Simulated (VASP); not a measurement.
## Pb: single point with r2SCAN

Crystal: Pb.

```
Pb
1.0
     3.36964    0.00000    0.00000
    -1.68482    2.91819    0.00000
     0.00000    0.00000    6.46892
Pb
2
Direct
  0.33333 0.66667 0.25000
  0.66667 0.33333 0.75000
```

This isn't the form of Pb at room conditions, which is fcc.

```json
{
  "Program": "VASP 6.6.1",
  "Task": "single point",
  "Functional": "r2SCAN",
  "Potentials or basis": "VASP PAW PBE potentials, release 64 (Pb_d)",
  "Cutoff": "550 eV",
  "k mesh": "6 × 6 × 4",
  "Occupations": "gaussian, width 0.1 eV",
  "Spin": "no spin polarisation"
}
```

```
Pressure               : 0.2 GPa
Band gap on the k mesh : zero (bands 14 and 15 overlap by 6.07 eV)
```

Stress tensor (GPa, compression positive):
```
0.19 0.00 0.00
0.00 0.19 0.00
0.00 0.00 0.11
```

Levels at points of the mesh, in eV from the Fermi level:
```csv
k point,band 11,band 12,band 13,band 14,band 15,band 16,band 17,band 18
"(0.00, 0.00, 0.00)",-12.16,-9.90,-4.45,4.30,7.34,7.34,8.56,8.56
"(0.50, 0.00, 0.00)",-8.15,-7.29,-3.64,-2.68,-0.31,1.76,3.26,5.47
"(0.00, 0.00, 0.50)",-11.30,-11.30,-0.98,-0.98,7.91,7.91,7.91,7.91
"(0.50, 0.00, 0.50)",-7.65,-7.65,-3.83,-3.83,2.44,2.44,4.18,4.18
```

It took 66 s on 1 thread of Intel Xeon 8481C, on a shared host, peak memory 0.2 GiB.

Caveat: the PAW data sets were made with another functional, which shifts forces and pressure a little; spin-orbit coupling is left out, which moves the levels of the heavy elements.
